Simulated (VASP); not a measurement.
# ZnCr (P6_3/mmc) in VASP: single point with LDA

Aim: the single point of ZnCr with LDA.

All numbers are computed with VASP 6.6.1; they aren't measurements. Logs are shortened: lines on timing, memory, paths and dates and some standing lists are left out, and cuts for length are marked.

**1. The cell of the first run**

The structure is hexagonal, space group P6_3/mmc (No. 194). Conventional cell: a = 3.185 Å, b = 3.185 Å, c = 5.315 Å, α = 90.00°, β = 90.00°, γ = 120.00°. Within 3.0 Å of Cr (site symmetry -3m) lie 6 Zn at 2.27 Å and 2 Cr at 2.66 Å. Within 3.0 Å of Zn (site symmetry -6m2) lie 6 Cr at 2.27 Å.

**2. Single point, LDA**

Input file INCAR:

```
SYSTEM = ZnCr
ALGO     = Normal         ! electronic algorithm
EDIFF    = 1E-6           ! SCF threshold, eV
ENCUT    = 500            ! plane-wave cutoff, eV
GGA_COMPAT= .False.      
ISIF     = 2              ! what is computed and relaxed
ISMEAR   = 0              ! smearing method
LASPH    = .True.         ! aspherical terms in the spheres
LCHARG   = .False.        ! write CHGCAR
LREAL    = .False.        ! projectors in reciprocal space
LWAVE    = .False.        ! write WAVECAR
NBANDS   = 32             ! bands
NELM     = 120            ! most SCF steps
PREC     = Accurate       ! precision mode
SIGMA    = 0.0394         ! smearing width, eV
```

Input file KPOINTS:

```
k-points
0
Gamma
  12 12 7
  0 0 0
```

Input file POSCAR:

```
ZnCr
1.0
    3.1848470000      0.0000000000      0.0000000000
   -1.5924240000      2.7581630000      0.0000000000
    0.0000000000      0.0000000000      5.3148530000
Cr Zn
2 2
Direct
    0.0000000000      0.0000000000      0.0000000000
    0.0000000000      0.0000000000      0.5000000000
    0.3333300000      0.6666700000      0.2500000000
    0.6666600000      0.3333300000      0.7500000000
```

Potentials or basis: VASP PAW LDA potentials, release 64 (Cr_pv, Zn).

Started as:

```bash
cat potpaw_LDA.64/Cr_pv/POTCAR potpaw_LDA.64/Zn/POTCAR > POTCAR
mpirun -np 1 vasp_std > vasp.out
```

OUTCAR:

```text
SYSTEM = ZnCr
   EDIFF = 1E-6
   ENCUT = 500
   ISIF = 2
   ISMEAR = 0
   LASPH = .True.
   LREAL = .False.
   NELM = 120
   PREC = Accurate

 ion  position               nearest neighbor table
   1  0.000  0.000  0.000-   4 2.27   3 2.27   3 2.27   4 2.27   4 2.27   3 2.27   2 2.66   2 2.66

   2  0.000  0.000  0.500-   4 2.27   3 2.27   3 2.27   4 2.27   4 2.27   3 2.27   1 2.66   1 2.66

   3  0.333  0.667  0.250-   1 2.27   2 2.27   1 2.27   2 2.27   1 2.27   2 2.27
   4  0.667  0.333  0.750-   1 2.27   2 2.27   1 2.27   2 2.27   1 2.27   2 2.27

  LATTYP: Found a hexagonal cell.
 ALAT       =     3.1848470000
 C/A-ratio  =     1.6687938227

  Lattice vectors:

 A1 = (   3.1848470000,   0.0000000000,   0.0000000000)
 A2 = (  -1.5924240000,   2.7581630000,   0.0000000000)
 A3 = (   0.0000000000,   0.0000000000,   5.3148530000)

Analysis of symmetry for initial positions (statically):
=====================================================================
 Subroutine PRICEL returns:
 Original cell was already a primitive cell.

 Routine SETGRP: Setting up the symmetry group for a
 hexagonal supercell.

 Subroutine GETGRP returns: Found  4 space group operations
 (whereof  2 operations were pure point group operations)
 out of a pool of 24 trial point group operations.

The static configuration has the point symmetry C_2 .
 The point group associated with its full space group is C_2v.

Analysis of symmetry for dynamics (positions and initial velocities):
=====================================================================
 Subroutine PRICEL returns:
 Original cell was already a primitive cell.

 Routine SETGRP: Setting up the symmetry group for a
 hexagonal supercell.

 Subroutine GETGRP returns: Found  4 space group operations
 (whereof  2 operations were pure point group operations)
 out of a pool of 24 trial point group operations.

The dynamic configuration has the point symmetry C_2 .
 The point group associated with its full space group is C_2v.

 Subroutine INISYM returns: Found  4 space group operations
 (whereof  2 operations are pure point group operations),
 and found     1 'primitive' translations

----------------------------------------------------------------------------------------

                                     Primitive cell

  volume of cell :      46.6874

  direct lattice vectors                    reciprocal lattice vectors
     3.184847000  0.000000000  0.000000000     0.313986826  0.181280134  0.000000000
    -1.592424000  2.758163000  0.000000000     0.000000000  0.362560153  0.000000000
     0.000000000  0.000000000  5.314853000     0.000000000  0.000000000  0.188151958

  length of vectors
     3.184847000  3.184851226  5.314853000     0.362560634  0.362560153  0.188151958

  position of ions in fractional coordinates (direct lattice)
     0.000000000  0.000000000  0.000000000
     0.000000000  0.000000000  0.500000000
     0.333330000  0.666670000  0.250000000
     0.666660000  0.333330000  0.750000000

  ion indices of the primitive-cell ions
   primitive index   ion index
                 1           1
                 2           2
                 3           3
                 4           4

----------------------------------------------------------------------------------------

 KPOINTS: k-points

Automatic generation of k-mesh.
 Grid dimensions read from file:
 generate k-points for:   12   12    7

 Generating k-lattice:

  Cartesian coordinates                     Fractional coordinates (reciprocal lattice)
     0.026165569  0.015106678  0.000000000     0.083333333 -0.000000000  0.000000000
     0.000000000  0.030213346  0.000000000     0.000000000  0.083333333  0.000000000
     0.000000000  0.000000000  0.026878851     0.000000000  0.000000000  0.142857143

  Length of vectors
     0.030213386  0.030213346  0.026878851

  Shift w.r.t. Gamma in fractional coordinates (k-lattice)
     0.000000000  0.000000000  0.000000000

 Subroutine IBZKPT returns following result:
 ===========================================

 Found    172 irreducible k-points:

 Following reciprocal coordinates:
            Coordinates               Weight
  0.000000  0.000000  0.000000      1.000000
  0.083333  0.000000  0.000000      4.000000
  0.000000  0.083333  0.000000      2.000000
  0.166667  0.000000  0.000000      4.000000
  0.000000  0.166667  0.000000      2.000000
  0.250000  0.000000  0.000000      4.000000
[... 16 lines left out ...]
 -0.083333  0.416667  0.000000      4.000000
 -0.416667  0.333333  0.000000      4.000000
 [... further k-points ...]
   k-points           NKPTS =    172   k-points in BZ     NKDIM =    172   number of bands    NBANDS=     32
   number of dos      NEDOS =    301   number of ions     NIONS =      4
   total plane-waves  NPLWV =  23040
   dimension x,y,z NGX =    24 NGY =   24 NGZ =   40
   dimension x,y,z NGXF=    48 NGYF=   48 NGZF=   80
   ions per type =               2   2
   NGX,Y,Z   is equivalent  to a cutoff of  12.53, 12.53, 12.51 a.u.
   NGXF,Y,Z  is equivalent  to a cutoff of  25.06, 25.06, 25.02 a.u.
 SYSTEM =  ZnCr
   PREC   = accura    normal or accurate (medium, high low for compatibility)
   ISTART =      0    job   : 0-new  1-cont  2-samecut
   ICHARG =      2    charge: 1-file 2-atom 10-const
   ISPIN  =      1    spin polarized calculation?
   LNONCOLLINEAR =      F non collinear calculations
   LSORBIT =      F    spin-orbit coupling
   LASPH  =      T    aspherical Exc in radial PAW
   ENCUT  =  500.0 eV  36.75 Ry    6.06 a.u.   5.81  5.81  9.69*2*pi/ulx,y,z
   NELM   =    120;   NELMIN=  2; NELMDL= -5     # of ELM steps
   EDIFF  = 0.1E-05   stopping-criterion for ELM
   LREAL  =      F    real-space projection
   EDIFFG = 0.1E-04   stopping-criterion for IOM
   NSW    =      0    number of steps for IOM
   IBRION =     -1    ionic relax: 0-MD 1-quasi-New 2-CG
   NFREE  =      0    steps in history (QN), initial steepest desc. (CG)
   ISIF   =      2    stress and relaxation
   ISYM   =      2    0-nonsym 1-usesym 2-fastsym
   POTIM  = 0.5000    time-step for ionic-motion
   TEBEG  =    0.0;   TEEND  =   0.0 temperature during run
   PSTRESS=    0.0 pullay stress
   NELECT =      48.0000    total number of electrons
   NUPDOWN=      -1.0000    fix difference up-down
   EMIN   =  10.00;   EMAX   =-10.00  energy-range for DOS
   EFERMI =   0.00;   METHOD = LEGACY
   ISMEAR =     0;   SIGMA  =   0.04  broadening in eV -4-tet -1-fermi 0-gaus
   EFERMI_NEDOS =   21; number of points for ismear=-14 and -15
   IALGO  =     38    algorithm
   IMIX   =      4    mixing-type and parameters
     AMIX     =   0.40;   BMIX     =  1.00
     AMIX_MAG =   1.60;   BMIX_MAG =  1.00
  volume/ion in A,a.u.               =      11.67        78.77
  Fermi-wavevector in a.u.,A,eV,Ry     =   1.652299  3.122392 37.145159  2.730092
  Thomas-Fermi vector in A             =   2.740932
   LORBIT       =      0    0 simple, 1 ext, 2 COOP (PROOUT), +10 PAW based schemes
   GGA     = CA    functional components
   LHFCALC =     F    Hartree Fock is set to
   AEXX    =    0.0000 exact exchange contribution
   IVDW    =     0    specifies the selected vdW correction
   LEPSILON=     F    determine dielectric tensor
   LRPA    =     F    only Hartree local field effects (RPA)
 non-spin polarized calculation
 Gauss-broadening in eV      SIGMA  =   0.04
  energy-cutoff  :      500.00
  volume of cell :       46.69
 maximum number of plane-waves:      1194
   NGX = 11   NGY = 11   NGZ = 19

 number of electron      48.0000016 magnetization

 Free energy of the ion-electron system (eV)
  ---------------------------------------------------
  ext. energy  EPLUGINS =         0.00000000
  ---------------------------------------------------
  free energy    TOTEN  =       -19.21130992 eV

  energy without entropy =      -19.20521523  energy(sigma->0) =      -19.20826258

 E-fermi :   7.3622     XC(G=0): -13.5304

 val. band max:        7.3531045237   @ k =  -0.1667   0.0833   0.2857
 cond. band min:       7.3649865754   @ k =  -0.4167   0.3333   0.2857
 fundamental gap:      0.0118820517
 Fermi energy:         7.3621969435

 k-point     1 :       0.0000    0.0000    0.0000
  band No.  band energies     occupation
      1     -35.2420      2.00000
      2     -35.0827      2.00000
      3     -35.0827      2.00000
      4     -35.0466      2.00000
      5     -35.0466      2.00000
      6     -34.8756      2.00000
[... 24 lines left out ...]
     31      13.3585      0.00000
     32      17.4365      0.00000

 k-point     2 :       0.0833    0.0000    0.0000
  band No.  band energies     occupation
      1     -35.2407      2.00000
      2     -35.0889      2.00000
      3     -35.0841      2.00000
      4     -35.0518      2.00000
      5     -35.0480      2.00000
      6     -34.8754      2.00000
[... 24 lines left out ...]
     31      13.3585      0.00000
     32      16.4926      0.00000

 k-point     3 :       0.0000    0.0833    0.0000
  band No.  band energies     occupation
      1     -35.2407      2.00000
      2     -35.0889      2.00000
      3     -35.0841      2.00000
      4     -35.0518      2.00000
      5     -35.0480      2.00000
      6     -34.8754      2.00000
[... 24 lines left out ...]
     31      13.3585      0.00000
     32      16.4926      0.00000

 k-point     4 :       0.1667    0.0000    0.0000
  band No.  band energies     occupation
      1     -35.2375      2.00000
      2     -35.1057      2.00000
      3     -35.0878      2.00000
      4     -35.0663      2.00000
      5     -35.0522      2.00000
      6     -34.8747      2.00000
[... 654 lines left out ...]
     31      12.0172      0.00000
     32      13.3554      0.00000

 k-point    23 :      -0.0833    0.4167    0.0000
  band No.  band energies     occupation
      1     -35.2263      2.00000
      2     -35.1593      2.00000
      3     -35.1129      2.00000
      4     -35.1031      2.00000
      5     -35.0686      2.00000
      6     -34.8721      2.00000
[... 24 lines left out ...]
     31      12.0172      0.00000
     32      13.3554      0.00000

 k-point    24 :      -0.4167    0.3333    0.0000
  band No.  band energies     occupation
      1     -35.2263      2.00000
      2     -35.1593      2.00000
      3     -35.1130      2.00000
      4     -35.1031      2.00000
      5     -35.0686      2.00000
      6     -34.8721      2.00000
[... 24 lines left out ...]
     31      12.0172      0.00000
     32      13.3554      0.00000

 [... further k-points ...]

------------------------ aborting loop because EDIFF is reached ----------------------------------------

  FORCE on cell =-STRESS in cart. coord.  units (eV):
  Direction    XX          YY          ZZ          XY          YZ          ZX
  --------------------------------------------------------------------------------------
  -------------------------------------------------------------------------------------
  Total       10.7017721     10.7010393     11.2715782     -0.0000019      0.0000000      0.0000000
  in kB      367.2539873    367.2288424    386.8080939     -0.0000666      0.0000000      0.0000000
  external PRESSURE =     373.7636412 kB  Pullay stress =       0.0000000 kB

 VOLUME and BASIS-vectors are now :
 -----------------------------------------------------------------------------
  energy-cutoff  :      500.00
  volume of cell :       46.69
      direct lattice vectors                 reciprocal lattice vectors
     3.184847000  0.000000000  0.000000000     0.313986826  0.181280134  0.000000000
    -1.592424000  2.758163000  0.000000000     0.000000000  0.362560153  0.000000000
     0.000000000  0.000000000  5.314853000     0.000000000  0.000000000  0.188151958

 POSITION                                       TOTAL-FORCE (eV/Angst)
 -----------------------------------------------------------------------------------
      0.00000      0.00000      0.00000        -0.000231      0.000000      0.000000
      0.00000      0.00000      2.65743        -0.000231      0.000000      0.000000
     -0.00002      1.83878      1.32871         0.000231     -0.000164      0.000000
      1.59241      0.91938      3.98614         0.000231      0.000164     -0.000000
 -----------------------------------------------------------------------------------
    total drift:                               -0.000001     -0.000000      0.000000

  FREE ENERGIE OF THE ION-ELECTRON SYSTEM (eV)
  ---------------------------------------------------
  free  energy   TOTEN  =       -19.2113099250 eV

  energy  without entropy=      -19.2052152274  energy(sigma->0) =      -19.20826258
```

It took 3.1 min on 1 thread of Intel Xeon 8481C, shared host; peak memory 0.3 GiB.

What came out:

- Free energy: -19.2113 eV
- Pressure: 37.4 GPa
- Band gap on the k mesh: zero (bands 24 and 25 overlap by 0.81 eV)

Caveat: the cell stands under pressure; the run has no spin polarisation. Spin polarisation is off, so any magnetic state and its effect on volume and gap are missing.
